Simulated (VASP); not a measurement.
# GeF2 (P-3m1) in VASP: further runs

GeF2 is run at these levels: LDA; tasks: single point.

Everything below comes from runs of VASP 6.6.1. Logs are shortened: lines on timing, memory, paths and dates and some standing lists are left out, and cuts for length are marked.

**1. The cell of the first run**

Symmetry: P-3m1, No. 164, trigonal system. Conventional cell: a = 3.507 Å, b = 3.507 Å, c = 3.814 Å, α = 90.00°, β = 90.00°, γ = 120.00°. Ge (site symmetry -3m) has 6 F at 2.22 Å within 2.9 Å. Within 2.9 Å of F (site symmetry 3m) lie 3 Ge at 2.22 Å and 6 F at 2.73 to 2.83 Å.

**2. Single point, LDA**

File INCAR:

```
  PREC = Accurate
  ENCUT = 600
  EDIFF = 1E-6
  ISMEAR = -1
  SIGMA = 0.02
  LREAL = F
  LASPH = T
  NELM = 120
  ALGO = Normal
  ISIF = 2
  LWAVE = F
  LCHARG = F
  GGA = CA
  NBANDS = 21
  GGA_COMPAT = F
```

File KPOINTS:

```
regular mesh
0
Gamma
  6 6 5
```

File POSCAR:

```
GeF2
1.0
    3.5074404304      0.0000000000      0.0000000000
   -1.7537202152      3.0375325150      0.0000000000
    0.0000000000      0.0000000000      3.8139632602
Ge F
1 2
Direct
    0.0000000000      0.0000000000      0.0000000000
    0.3333333333      0.6666666667      0.2407496428
    0.6666666667      0.3333333333      0.7592503572
```

Potentials or basis: VASP PAW LDA potentials, release 64 (Ge_d, F).

On the command line:

```
> cat potpaw_LDA.64/Ge_d/POTCAR potpaw_LDA.64/F/POTCAR > POTCAR
> mpirun -np 1 vasp_std > vasp.out
```

OUTCAR:

```text
PREC = Accurate
   ENCUT = 600
   EDIFF = 1E-6
   ISMEAR = -1
   LREAL = F
   LASPH = T
   NELM = 120
   ISIF = 2
   GGA = CA

 ion  position               nearest neighbor table
   1  0.000  0.000  0.000-   2 2.22   3 2.22   3 2.22   2 2.22   3 2.22   2 2.22
   2  0.333  0.667  0.241-   1 2.22   1 2.22   1 2.22
   3  0.667  0.333  0.759-   1 2.22   1 2.22   1 2.22

  LATTYP: Found a hexagonal cell.
 ALAT       =     3.5074404304
 C/A-ratio  =     1.0873921698

  Lattice vectors:

 A1 = (   3.5074404304,   0.0000000000,   0.0000000000)
 A2 = (  -1.7537202152,   3.0375325150,   0.0000000000)
 A3 = (   0.0000000000,   0.0000000000,   3.8139632602)

Analysis of symmetry for initial positions (statically):
=====================================================================
 Subroutine PRICEL returns:
 Original cell was already a primitive cell.

 Routine SETGRP: Setting up the symmetry group for a
 hexagonal supercell.

 Subroutine GETGRP returns: Found 12 space group operations
 (whereof 12 operations were pure point group operations)
 out of a pool of 24 trial point group operations.

The static configuration has the point symmetry D_3d.

Analysis of symmetry for dynamics (positions and initial velocities):
=====================================================================
 Subroutine PRICEL returns:
 Original cell was already a primitive cell.

 Routine SETGRP: Setting up the symmetry group for a
 hexagonal supercell.

 Subroutine GETGRP returns: Found 12 space group operations
 (whereof 12 operations were pure point group operations)
 out of a pool of 24 trial point group operations.

The dynamic configuration has the point symmetry D_3d.

 Subroutine INISYM returns: Found 12 space group operations
 (whereof 12 operations are pure point group operations),
 and found     1 'primitive' translations

----------------------------------------------------------------------------------------

                                     Primitive cell

  volume of cell :      40.6338

  direct lattice vectors                    reciprocal lattice vectors
     3.507440430  0.000000000  0.000000000     0.285108192  0.164607291  0.000000000
    -1.753720215  3.037532515  0.000000000     0.000000000  0.329214583  0.000000000
     0.000000000  0.000000000  3.813963260     0.000000000  0.000000000  0.262194450

  length of vectors
     3.507440430  3.507440430  3.813963260     0.329214583  0.329214583  0.262194450

  position of ions in fractional coordinates (direct lattice)
     0.000000000  0.000000000  0.000000000
     0.333333333  0.666666667  0.240749643
     0.666666667  0.333333333  0.759250357

  ion indices of the primitive-cell ions
   primitive index   ion index
                 1           1
                 2           2
                 3           3

----------------------------------------------------------------------------------------

 KPOINTS: regular mesh

Automatic generation of k-mesh.
 Grid dimensions read from file:
 generate k-points for:    6    6    5

 Generating k-lattice:

  Cartesian coordinates                     Fractional coordinates (reciprocal lattice)
     0.047518032  0.027434549  0.000000000     0.166666667  0.000000000  0.000000000
     0.000000000  0.054869097  0.000000000     0.000000000  0.166666667  0.000000000
     0.000000000  0.000000000  0.052438890     0.000000000  0.000000000  0.200000000

  Length of vectors
     0.054869097  0.054869097  0.052438890

  Shift w.r.t. Gamma in fractional coordinates (k-lattice)
     0.000000000  0.000000000  0.000000000

 Subroutine IBZKPT returns following result:
 ===========================================

 Found     27 irreducible k-points:

 Following reciprocal coordinates:
            Coordinates               Weight
  0.000000  0.000000  0.000000      1.000000
  0.166667 -0.000000  0.000000      6.000000
  0.333333 -0.000000  0.000000      6.000000
  0.500000 -0.000000  0.000000      3.000000
  0.166667  0.166667  0.000000      6.000000
  0.333333  0.166667  0.000000     12.000000
[... 16 lines left out ...]
  0.500000 -0.000000  0.400000      6.000000
  0.166667  0.166667  0.400000     12.000000
 [... further k-points ...]
   k-points           NKPTS =     27   k-points in BZ     NKDIM =     27   number of bands    NBANDS=     21
   number of dos      NEDOS =    301   number of ions     NIONS =      3
   total plane-waves  NPLWV =  23520
   dimension x,y,z NGX =    28 NGY =   28 NGZ =   30
   dimension x,y,z NGXF=    56 NGYF=   56 NGZF=   60
   ions per type =               1   2
   NGX,Y,Z   is equivalent  to a cutoff of  13.27, 13.27, 13.08 a.u.
   NGXF,Y,Z  is equivalent  to a cutoff of  26.54, 26.54, 26.15 a.u.
 SYSTEM =  unknown system
   PREC   = accura    normal or accurate (medium, high low for compatibility)
   ISTART =      0    job   : 0-new  1-cont  2-samecut
   ICHARG =      2    charge: 1-file 2-atom 10-const
   ISPIN  =      1    spin polarized calculation?
   LNONCOLLINEAR =      F non collinear calculations
   LSORBIT =      F    spin-orbit coupling
   LASPH  =      T    aspherical Exc in radial PAW
   ENCUT  =  600.0 eV  44.10 Ry    6.64 a.u.   7.01  7.01  7.62*2*pi/ulx,y,z
   NELM   =    120;   NELMIN=  2; NELMDL= -5     # of ELM steps
   EDIFF  = 0.1E-05   stopping-criterion for ELM
   LREAL  =      F    real-space projection
   EDIFFG = 0.1E-04   stopping-criterion for IOM
   NSW    =      0    number of steps for IOM
   IBRION =     -1    ionic relax: 0-MD 1-quasi-New 2-CG
   NFREE  =      0    steps in history (QN), initial steepest desc. (CG)
   ISIF   =      2    stress and relaxation
   ISYM   =      2    0-nonsym 1-usesym 2-fastsym
   POTIM  = 0.5000    time-step for ionic-motion
   TEBEG  =    0.0;   TEEND  =   0.0 temperature during run
   PSTRESS=    0.0 pullay stress
   NELECT =      28.0000    total number of electrons
   NUPDOWN=      -1.0000    fix difference up-down
   EMIN   =  10.00;   EMAX   =-10.00  energy-range for DOS
   EFERMI =   0.00;   METHOD = LEGACY
   ISMEAR =    -1;   SIGMA  =   0.02  broadening in eV -4-tet -1-fermi 0-gaus
   EFERMI_NEDOS =   21; number of points for ismear=-14 and -15
   IALGO  =     38    algorithm
   IMIX   =      4    mixing-type and parameters
     AMIX     =   0.40;   BMIX     =  1.00
     AMIX_MAG =   1.60;   BMIX_MAG =  1.00
  volume/ion in A,a.u.               =      13.54        91.40
  Fermi-wavevector in a.u.,A,eV,Ry     =   1.445989  2.732523 28.448198  2.090884
  Thomas-Fermi vector in A             =   2.564108
   LORBIT       =      0    0 simple, 1 ext, 2 COOP (PROOUT), +10 PAW based schemes
   GGA     = CA    functional components
   LHFCALC =     F    Hartree Fock is set to
   AEXX    =    0.0000 exact exchange contribution
   IVDW    =     0    specifies the selected vdW correction
   LEPSILON=     F    determine dielectric tensor
   LRPA    =     F    only Hartree local field effects (RPA)
 non-spin polarized calculation
  energy-cutoff  :      600.00
  volume of cell :       40.63
 maximum number of plane-waves:      1369
   NGX = 13   NGY = 13   NGZ = 15

 number of electron      27.9999991 magnetization

 Free energy of the ion-electron system (eV)
  ---------------------------------------------------
  ext. energy  EPLUGINS =         0.00000000
  ---------------------------------------------------
  free energy    TOTEN  =       -15.30122123 eV

  energy without entropy =      -15.30122123  energy(sigma->0) =      -15.30122123

 E-fermi :   2.4682     XC(G=0): -10.6826

 val. band max:        2.0680681957   @ k =   0.3333   0.3333   0.4000
 cond. band min:       3.8925109300   @ k =   0.0000   0.0000   0.4000
 fundamental gap:      1.8244427344
 Fermi energy:         2.4682348016

 k-point     1 :       0.0000    0.0000    0.0000
  band No.  band energies     occupation
      1     -22.0053      2.00000
      2     -21.9432      2.00000
      3     -21.9432      2.00000
      4     -21.9297      2.00000
      5     -21.9297      2.00000
      6     -20.7649      2.00000
[... 13 lines left out ...]
     20      17.1440      0.00000
     21      17.1440      0.00000

 k-point     2 :       0.1667   -0.0000    0.0000
  band No.  band energies     occupation
      1     -21.9980      2.00000
      2     -21.9776      2.00000
      3     -21.9406      2.00000
      4     -21.9311      2.00000
      5     -21.9269      2.00000
      6     -20.6787      2.00000
[... 13 lines left out ...]
     20      16.1695      0.00000
     21      17.6512      0.00000

 k-point     3 :       0.3333   -0.0000    0.0000
  band No.  band energies     occupation
      1     -22.0757      2.00000
      2     -21.9579      2.00000
      3     -21.9397      2.00000
      4     -21.9329      2.00000
      5     -21.9170      2.00000
      6     -20.4564      2.00000
[... 13 lines left out ...]
     20      16.4337      0.00000
     21      19.0777      0.00000

 k-point     4 :       0.5000   -0.0000    0.0000
  band No.  band energies     occupation
      1     -22.1170      2.00000
      2     -21.9484      2.00000
      3     -21.9402      2.00000
      4     -21.9317      2.00000
      5     -21.9112      2.00000
      6     -20.3032      2.00000
[... 13 lines left out ...]
     20      16.3109      0.00000
     21      19.1819      0.00000

 k-point     5 :       0.1667    0.1667    0.0000
  band No.  band energies     occupation
      1     -22.0367      2.00000
      2     -21.9810      2.00000
      3     -21.9423      2.00000
      4     -21.9325      2.00000
      5     -21.9215      2.00000
      6     -20.5120      2.00000
[... 13 lines left out ...]
     20      15.8849      0.00000
     21      19.0500      0.00000
[... 382 lines left out ...]
     20      16.8621      0.00000
     21      17.6926      0.00000

 k-point    22 :       0.0000    0.3333    0.4000
  band No.  band energies     occupation
      1     -22.0861      2.00000
      2     -21.9533      2.00000
      3     -21.9416      2.00000
      4     -21.9333      2.00000
      5     -21.9169      2.00000
      6     -20.2779      2.00000
[... 13 lines left out ...]
     20      16.4627      0.00000
     21      17.9694      0.00000

 k-point    23 :       0.5000   -0.0000    0.4000
  band No.  band energies     occupation
      1     -22.1266      2.00000
      2     -21.9452      2.00000
      3     -21.9421      2.00000
      4     -21.9297      2.00000
      5     -21.9111      2.00000
      6     -20.2001      2.00000
[... 13 lines left out ...]
     20      16.9563      0.00000
     21      17.2161      0.00000

 k-point    24 :       0.1667    0.1667    0.4000
  band No.  band energies     occupation
      1     -22.0460      2.00000
      2     -21.9773      2.00000
      3     -21.9419      2.00000
      4     -21.9333      2.00000
      5     -21.9208      2.00000
      6     -20.3221      2.00000
[... 13 lines left out ...]
     20      17.0426      0.00000
     21      18.9644      0.00000

 [... further k-points ...]

------------------------ aborting loop because EDIFF is reached ----------------------------------------

  FORCE on cell =-STRESS in cart. coord.  units (eV):
  Direction    XX          YY          ZZ          XY          YZ          ZX
  --------------------------------------------------------------------------------------
  -------------------------------------------------------------------------------------
  Total        0.5448152      0.5448152      0.1493223      0.0000000      0.0000000      0.0000000
  in kB       21.4818671     21.4818671      5.8877258      0.0000000      0.0000000      0.0000000
  external PRESSURE =      16.2838200 kB  Pullay stress =       0.0000000 kB

 VOLUME and BASIS-vectors are now :
 -----------------------------------------------------------------------------
  energy-cutoff  :      600.00
  volume of cell :       40.63
      direct lattice vectors                 reciprocal lattice vectors
     3.507440430  0.000000000  0.000000000     0.285108192  0.164607291  0.000000000
    -1.753720215  3.037532515  0.000000000     0.000000000  0.329214583  0.000000000
     0.000000000  0.000000000  3.813963260     0.000000000  0.000000000  0.262194450

 POSITION                                       TOTAL-FORCE (eV/Angst)
 -----------------------------------------------------------------------------------
      0.00000      0.00000      0.00000         0.000000      0.000000      0.000000
     -0.00000      2.02502      0.91821        -0.000000     -0.000000      0.105969
      1.75372      1.01251      2.89575         0.000000      0.000000     -0.105969
 -----------------------------------------------------------------------------------
    total drift:                                0.000000     -0.000000      0.000000

  FREE ENERGIE OF THE ION-ELECTRON SYSTEM (eV)
  ---------------------------------------------------
  free  energy   TOTEN  =       -15.3012212280 eV

  energy  without entropy=      -15.3012212280  energy(sigma->0) =      -15.30122123
```

Run time: 25 s. Hardware: 1 thread of Intel Xeon 8259CL, shared host; peak memory 0.15 GiB.

Results:

```
Free energy            : -15.3012 eV
Pressure               : 1.6 GPa
Largest force          : 0.106 eV/Å
Band gap on the k mesh : 1.82 eV (least direct gap 3.35 eV)
```

Forces on the atoms (eV/Å):
```
Ge   0.000  0.000  0.000
F    0.000  0.000  0.106
F    0.000  0.000 -0.106
```

**3. Single point, LDA**

This run uses another cell than the first one, of 13.75 Å³/atom.

File INCAR:

```
SYSTEM = GeF2
PREC = Accurate ; ENCUT = 600
EDIFF = 1E-6 ; ISMEAR = -1
SIGMA = 0.02 ; LREAL = .FALSE.
LASPH = .TRUE. ; NELM = 120
ALGO = Normal ; ISIF = 2
LWAVE = .FALSE. ; LCHARG = .FALSE.
NBANDS = 21 ; GGA_COMPAT = .FALSE.
```

File KPOINTS:

```
regular mesh
0
G
  6 6 5
  0 0 0
```

File POSCAR:

```
GeF2
1.0
    3.5251550765      0.0000000000      0.0000000000
   -1.7625775382      3.0528738485      0.0000000000
    0.0000000000      0.0000000000      3.8332260277
Ge F
1 2
Direct
    0.0000000000      0.0000000000      0.0000000000
    0.3333333333      0.6666666667      0.2407496428
    0.6666666667      0.3333333333      0.7592503572
```

Potentials or basis: VASP PAW LDA potentials, release 64 (Ge_d, F).

On the command line:

```
> cat potpaw_LDA.64/Ge_d/POTCAR potpaw_LDA.64/F/POTCAR > POTCAR
> mpirun -np 1 vasp_std > vasp.out
```

It took 22 s on 1 thread of Intel Xeon 8259CL, shared host; peak memory 0.16 GiB.

The run converged. Its results:

```
Free energy            : -15.3062 eV
Pressure               : 0.2 GPa
Largest force          : 0.027 eV/Å
Band gap on the k mesh : 1.87 eV (least direct gap 3.38 eV)
```

Forces in eV/Å, atoms in the order of the input:
```
Ge   0.000  0.000  0.000
F    0.000  0.000  0.027
F    0.000  0.000 -0.027
```

Stress tensor (GPa, compression positive):
```
 0.33  0.00  0.00
 0.00  0.33  0.00
 0.00  0.00 -0.14
```

Levels at points of the mesh, in eV from the valence-band top:
```csv
k point,band 12,band 13,band 14,band 15,band 16,band 17
"(0.00, 0.00, 0.00)",-3.95,-3.31,-2.71,3.60,6.28,6.28
"(0.50, 0.00, 0.00)",-3.39,-3.34,-0.37,3.88,6.06,7.23
```

A k mesh can miss the band edges.

(Part 1 of 2 ends here.)
